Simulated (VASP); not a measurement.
# GaAs (F-43m) in VASP: a series of runs, part 2 of 2

VASP 6.6.1. Earlier steps stand in the parts before.

## 4. Single point, PBE0

POSCAR reads:

```
GaAs
1.0
    0.0000000000      2.8291375187      2.8291375187
    2.8291375187      0.0000000000      2.8291375187
    2.8291375187      2.8291375187      0.0000000000
Ga As
1 1
Direct
    0.0000000000      0.0000000000      0.0000000000
    0.2500000000      0.2500000000      0.2500000000
```

INCAR.step1 reads:

```
PREC = Accurate
ENCUT = 520
EDIFF = 1E-5
ISMEAR = 0
SIGMA = 0.01
LREAL = F
LASPH = T
NELM = 100
ALGO = Normal
ISIF = 2
LWAVE = T
NBANDS = 16
GGA = PE
```

INCAR.step2 reads:

```
PREC = Accurate
ENCUT = 520
EDIFF = 1E-6
ISMEAR = 0
SIGMA = 0.01
LREAL = F
LASPH = T
NELM = 100
ALGO = Normal
ISIF = 2
LWAVE = F
LCHARG = T
GGA = PE
LHFCALC = T
AEXX = 0.25
PRECFOCK = Normal
LELF = T
LVHAR = T
NBANDS = 16
ISTART = 1
```

KPOINTS reads:

```
Automatic mesh
0
Gamma
  6 6 6
```

Potentials or basis: VASP PAW PBE potentials, release 64 (Ga_d, As).

Started as:

```bash
cat potpaw_PBE.64/Ga_d/POTCAR potpaw_PBE.64/As/POTCAR > POTCAR
cp INCAR.step1 INCAR
mpirun -np 1 vasp_std > vasp.out
cp INCAR.step2 INCAR
mpirun -np 1 vasp_std > vasp.out
```

OUTCAR:

```text
PREC = Accurate
   ENCUT = 520
   EDIFF = 1E-6
   ISMEAR = 0
   LREAL = F
   LASPH = T
   NELM = 100
   ISIF = 2
   GGA = PE
   LHFCALC = T
   AEXX = 0.25
   PRECFOCK = Normal
   ISTART = 1

 ion  position               nearest neighbor table
   1  0.000  0.000  0.000-   2 2.45   2 2.45   2 2.45   2 2.45
   2  0.250  0.250  0.250-   1 2.45   1 2.45   1 2.45   1 2.45

  LATTYP: Found a face centered cubic cell.
 ALAT       =     5.6582750374

  Lattice vectors:

 A1 = (   0.0000000000,   2.8291375187,   2.8291375187)
 A2 = (   2.8291375187,   0.0000000000,   2.8291375187)
 A3 = (   2.8291375187,   2.8291375187,   0.0000000000)

Analysis of symmetry for initial positions (statically):
=====================================================================
 Subroutine PRICEL returns:
 Original cell was already a primitive cell.

 Routine SETGRP: Setting up the symmetry group for a
 face centered cubic supercell.

 Subroutine GETGRP returns: Found 24 space group operations
 (whereof 24 operations were pure point group operations)
 out of a pool of 48 trial point group operations.

The static configuration has the point symmetry T_d .

Analysis of symmetry for dynamics (positions and initial velocities):
=====================================================================
 Subroutine PRICEL returns:
 Original cell was already a primitive cell.

 Routine SETGRP: Setting up the symmetry group for a
 face centered cubic supercell.

 Subroutine GETGRP returns: Found 24 space group operations
 (whereof 24 operations were pure point group operations)
 out of a pool of 48 trial point group operations.

The dynamic configuration has the point symmetry T_d .

 Subroutine INISYM returns: Found 24 space group operations
 (whereof 24 operations are pure point group operations),
 and found     1 'primitive' translations

[... 111 lines left out ...]
   LHFCALC =     T    Hartree Fock is set to
   PRECFOCK=normal    Normal, Fast or Accurate (Low or Medium for compatibility)
   ENCUT4O =  -1.0   cutoff for four orbital integrals eV
   NKREDX  =     1    reduce k-point grid by
   NKREDY  =     1    reduce k-point grid by
   NKREDZ  =     1    reduce k-point grid by
   AEXX    =    0.2500 exact exchange contribution
   HFSCREEN=    0.0000 screening length (either q_TF or 0.3 A-1)
   HFSCREENC=   0.0000 screening length for correlation (either q_TF or 0.3 A-1)
   ENCUTFOCK=  -1.0 apply spherical cutoff to Coloumb kernel
   IVDW    =     0    specifies the selected vdW correction
   LEPSILON=     F    determine dielectric tensor
   LRPA    =     F    only Hartree local field effects (RPA)
 non-spin polarized calculation
 Gauss-broadening in eV      SIGMA  =   0.01
  energy-cutoff  :      520.00
  volume of cell :       45.29
 maximum number of plane-waves:      1243
 NGX is ok and might be reduce to    30
  NGX = 24; NGY = 24; NGZ = 24

 number of electron      17.9999993 magnetization

 Free energy of the ion-electron system (eV)
  ---------------------------------------------------
  ext. energy  EPLUGINS =         0.00000000
  ---------------------------------------------------
  free energy    TOTEN  =       -10.72850125 eV

  energy without entropy =      -10.72850125  energy(sigma->0) =      -10.72850125

 E-fermi :   3.2482     XC(G=0):  -7.5736

 val. band max:        3.1519264848   @ k =   0.0000   0.0000   0.0000
 cond. band min:       5.1734254357   @ k =   0.0000   0.0000   0.0000
 fundamental gap:      2.0214989510
 Fermi energy:         3.2482030623

 k-point     1 :       0.0000    0.0000    0.0000
  band No.  band energies     occupation
      1     -14.2904      2.00000
      2     -14.2904      2.00000
      3     -14.2904      2.00000
      4     -14.2100      2.00000
      5     -14.2100      2.00000
      6     -10.8939      2.00000
[... 281 lines left out ...]
      3     -14.2489      2.00000
      4     -14.2240      2.00000
      5     -14.2042      2.00000
      6      -8.1107      2.00000
[... 8 lines left out ...]
     15      17.3175      0.00000
     16      18.3657      0.00000

------------------------ aborting loop because EDIFF is reached ----------------------------------------

  FORCE on cell =-STRESS in cart. coord.  units (eV):
  Direction    XX          YY          ZZ          XY          YZ          ZX
  --------------------------------------------------------------------------------------
  -------------------------------------------------------------------------------------
  Total        0.1633259      0.1633259      0.1633259      0.0000000     -0.0000000     -0.0000000
  in kB        5.7779449      5.7779449      5.7779449      0.0000000     -0.0000000     -0.0000000
  external PRESSURE =       5.7779449 kB  Pullay stress =       0.0000000 kB

 VOLUME and BASIS-vectors are now :
 -----------------------------------------------------------------------------
  energy-cutoff  :      520.00
  volume of cell :       45.29
      direct lattice vectors                 reciprocal lattice vectors
     0.000000000  2.829137519  2.829137519    -0.176732307  0.176732307  0.176732307
     2.829137519  0.000000000  2.829137519     0.176732307 -0.176732307  0.176732307
     2.829137519  2.829137519  0.000000000     0.176732307  0.176732307 -0.176732307

 POSITION                                       TOTAL-FORCE (eV/Angst)
 -----------------------------------------------------------------------------------
      0.00000      0.00000      0.00000        -0.000000     -0.000000     -0.000000
      1.41457      1.41457      1.41457         0.000000      0.000000      0.000000
 -----------------------------------------------------------------------------------
    total drift:                               -0.000045     -0.000043     -0.000034

  FREE ENERGIE OF THE ION-ELECTRON SYSTEM (eV)
  ---------------------------------------------------
  free  energy   TOTEN  =       -10.7285012483 eV

  energy  without entropy=      -10.7285012483  energy(sigma->0) =      -10.72850125
```

It took 63 min on 1 thread of Intel Xeon Platinum 8259CL at 2.50GHz (Skylake/Cascade Lake), shared host; peak memory 0.2 GiB.

What came out:

```yaml
Free_energy: -10.7285 eV
Pressure: 0.6 GPa
Band_gap_on_the_k_mesh: 2.02 eV, direct
```

Levels at points of the mesh, in eV from the valence-band top:
| k point | band 5 | band 6 | band 7 | band 8 | band 9 | band 10 | band 11 | band 12 | band 13 | band 14 |
| --- | --- | --- | --- | --- | --- | --- | --- | --- | --- | --- |
| (0.00, 0.00, 0.00) | -17.36 | -14.05 | 0.00 | 0.00 | 0.00 | 2.02 | 5.23 | 5.23 | 5.23 | 9.24 |
| (0.50, 0.00, 0.00) | -17.36 | -12.13 | -7.29 | -1.25 | -1.25 | 2.41 | 6.16 | 6.16 | 9.33 | 12.27 |
| (0.50, 0.50, 0.00) | -17.35 | -11.31 | -7.47 | -2.94 | -2.94 | 2.74 | 3.00 | 12.23 | 12.23 | 12.94 |

Caveat: the PAW data sets were made with another functional, which shifts forces and pressure a little.

## 5. Single point, PBEsol

INCAR reads:

```
SYSTEM = GaAs
PREC = Accurate
ENCUT = 500
EDIFF = 1E-6
ISMEAR = 0
SIGMA = 0.02
LREAL = .False.
LASPH = .True.
NELM = 120
ALGO = Normal
ISIF = 2
LWAVE = .False.
LCHARG = .False.
GGA = PS
NBANDS = 16
GGA_COMPAT = .False.
```

KPOINTS reads:

```
regular mesh
0
Gamma
  6 6 6
  0 0 0
```

POSCAR reads:

```
GaAs
1.0
    0.0000000000      2.8291375184      2.8291375184
    2.8291375184      0.0000000000      2.8291375184
    2.8291375184      2.8291375184      0.0000000000
Ga As
1 1
Direct
    0.0000000000      0.0000000000      0.0000000000
    0.2500000000      0.2500000000      0.2500000000
```

Started as:

```bash
cat potpaw_PBE.64/Ga_d/POTCAR potpaw_PBE.64/As/POTCAR > POTCAR
mpirun -np 1 vasp_std > vasp.out
```

It took 10 s on 1 thread of Intel Xeon 6975P-C (Granite Rapids), shared host; peak memory 0.16 GiB.

The run converged. Its results:

- Free energy: -9.0660 eV
- Pressure: 0.2 GPa
- Band gap on the k mesh: 0.43 eV, direct

Levels at points of the mesh, in eV from the valence-band top:
| k point | band 7 | band 8 | band 9 | band 10 | band 11 | band 12 |
| --- | --- | --- | --- | --- | --- | --- |
| (0.00, 0.00, 0.00) | 0.00 | 0.00 | 0.00 | 0.43 | 3.68 | 3.68 |
| (0.50, 0.00, 0.00) | -6.67 | -1.15 | -1.15 | 0.92 | 4.58 | 4.58 |
| (0.50, 0.50, 0.00) | -6.85 | -2.69 | -2.69 | 1.35 | 1.57 | 10.10 |

Caveat: the PAW data sets were made with another functional, which shifts forces and pressure a little. As with any semilocal functional, this PBEsol gap is likely too small.

## 6. The runs side by side

| task | level | cell | k mesh | cutoff (eV) | smearing | grid for exact exchange (PRECFOCK) | gap on the mesh (eV) | pressure (GPa) |
| --- | --- | --- | --- | --- | --- | --- | --- | --- |
| single point | PBEsol | a = 4.001 Å, angles 60.0°, 2 atoms | 12 × 12 × 12 | 520 | gaussian 0.02 eV | - | 0.44 | 0.2 |
| relaxation of cell and atoms | PBEsol | relaxed from a = 3.998 Å, angles 60.0°, 2 atoms | 12 × 12 × 12 | 600 | gaussian 0.02 eV | - | 0.42 | 0.0 |
| single point | PBE0 | a = 4.001 Å, angles 60.0°, 2 atoms | 6 × 6 × 6 | 520 | gaussian 0.01 eV | Normal | 2.02 | 0.6 |
| single point | PBEsol | a = 4.001 Å, angles 60.0°, 2 atoms | 6 × 6 × 6 | 500 | gaussian 0.02 eV | - | 0.43 | 0.2 |

Alike in all rows: potentials or basis VASP PAW PBE potentials, release 64 (Ga_d, As); no spin polarisation.

On the cell as given the gap runs from 0.43 eV (PBEsol) to 2.02 eV (PBE0); the meshes differ, which moves gaps too. The pressure there spans 0.2 GPa (PBEsol) to 0.6 GPa (PBE0); a positive pressure means that this level wants a larger cell, a negative one a smaller.

Caveats: the PAW data sets were made with another functional, which shifts forces and pressure a little.

Absolute energies hang on the potentials; compare differences alone.
